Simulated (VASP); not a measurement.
Here is a VASP 6.6.1 calculation.

INCAR

```
ALGO = Normal
EDIFF = 1E-6
ENCUT = 520
GGA = PE
ISIF = 2
ISMEAR = -1
LASPH = T
LCHARG = F
LREAL = Auto
LWAVE = F
NBANDS = 186
NELECT = 322.0
NELM = 100
PREC = Accurate
SIGMA = 0.01
```

File KPOINTS:

```
k-points
0
Gamma
  1 1 1
```

The input POSCAR:

```
La16HO24
1.0
    7.8811453700     -0.0000000600      0.0000000000
   -3.9405726400      6.8252721300      0.0000000000
    0.0000000000      0.0000000000     12.3757188400
La O H
16 24 1
Direct
    0.3173450961      0.1758474968      0.3788152479
    0.1356098390      0.3439946369      0.1328424653
    0.3304305959      0.1665589295      0.8787523489
    0.1644336614      0.3354343924      0.6240293675
    0.3255488683      0.6667561282      0.3749012126
    0.1592112086      0.8364369802      0.1291699513
    0.3231944501      0.6683481526      0.8740870037
    0.1618440466      0.8351343216      0.6224313997
    0.8156835160      0.1590462663      0.3757539308
    0.6617586434      0.3391677278      0.1289853156
    0.8301454804      0.1714451860      0.8733611469
    0.6593436122      0.3336732948      0.6226969196
    0.8472756087      0.6636947164      0.3699336628
    0.6529044692      0.8392836110      0.1149271423
    0.8278274963      0.6692164009      0.8745395835
    0.6570943294      0.8327845295      0.6216632019
    0.3242056322      0.1786828417      0.1760898117
    0.1482399998      0.3314820224      0.3233772560
   -0.0186331839     -0.0152439345     -0.0051272173
    0.3273378022      0.1667876383      0.6784397019
    0.1701229485      0.3346238753      0.8245102472
   -0.0066520233      0.0055848322      0.5018403440
    0.3397727802      0.6699832524      0.1750014709
    0.1837264518      0.8590347607      0.3280305615
   -0.0054415277      0.4943331102     -0.0157702355
    0.3207316604      0.6654631395      0.6832935613
    0.1679986885      0.8408899896      0.8204203838
   -0.0016089089      0.5130132445      0.4999051029
    0.8090079571      0.1470381004      0.1822316771
    0.6393314571      0.3256889976      0.3367267836
    0.5029865574      0.0097770505      0.0009653581
    0.8304241707      0.1724129130      0.6790694834
    0.6564718672      0.3306177390      0.8161721457
    0.4992074782     -0.0092223385      0.5079331618
    0.9520107819      0.5371248190      0.2135699780
    0.6557282990      0.8202396817      0.3259501167
    0.5441006661      0.5221582326      0.0038724215
    0.8283138503      0.6667852890      0.6767799195
    0.6571302139      0.8343421231      0.8173374113
    0.4715568829      0.4991846425      0.5084894123
   -0.1242823888     -0.2088045693      0.1968275162
```

Potentials or basis: VASP PAW PBE potentials, release 64 (La, O, H).

Run with:

```sh
$ cat potpaw_PBE.64/La/POTCAR potpaw_PBE.64/O/POTCAR potpaw_PBE.64/H/POTCAR > POTCAR
$ mpirun -np 1 vasp_gam > vasp.out
```

Question: Predict the largest force.

Answer: 0.052 eV/Å.

Forces in eV/Å, atoms in the order of the input:
```
La   0.000  0.002 -0.017
La  -0.023  0.006  0.016
La   0.006 -0.013 -0.014
La  -0.005 -0.005  0.008
La  -0.023  0.005 -0.031
La  -0.016 -0.021  0.025
La  -0.012 -0.001 -0.019
La  -0.014 -0.003  0.016
La  -0.011 -0.011 -0.014
La  -0.002 -0.020  0.025
La   0.005  0.002 -0.038
La  -0.003 -0.008  0.004
La   0.010  0.006 -0.031
La   0.000 -0.001  0.013
La   0.009 -0.003 -0.020
La   0.001  0.013  0.000
O    0.007 -0.022  0.011
O    0.003  0.007 -0.001
O    0.004 -0.001 -0.003
O    0.004 -0.007  0.004
O   -0.014  0.006  0.000
O   -0.001  0.002  0.008
O    0.003  0.010  0.011
O    0.012 -0.006  0.029
O    0.010  0.003 -0.003
O   -0.002  0.008 -0.006
O    0.004 -0.004  0.012
O   -0.007 -0.005  0.002
O    0.005  0.007 -0.005
O    0.004 -0.011 -0.033
O   -0.009 -0.003  0.004
O    0.010 -0.001  0.008
O    0.011 -0.004  0.003
O    0.012  0.010  0.002
O    0.010  0.050 -0.011
O    0.005  0.012  0.004
O    0.003  0.000  0.002
O    0.005  0.011  0.013
O   -0.011  0.009  0.019
O    0.004 -0.012  0.002
H    0.005 -0.004  0.005
```

Caveat: the k points lie up to 0.92 Å⁻¹ apart, too coarse for converged energies, forces and pressures; the cell carries a net charge on a neutralising background, which shifts energy and pressure.

The PBE single point behind this (41 atoms in its input) needed 14 min of wall time on one MPI rank of Intel Xeon Platinum 8259CL (Skylake/Cascade Lake). The host was shared with other jobs, which can slow a run.
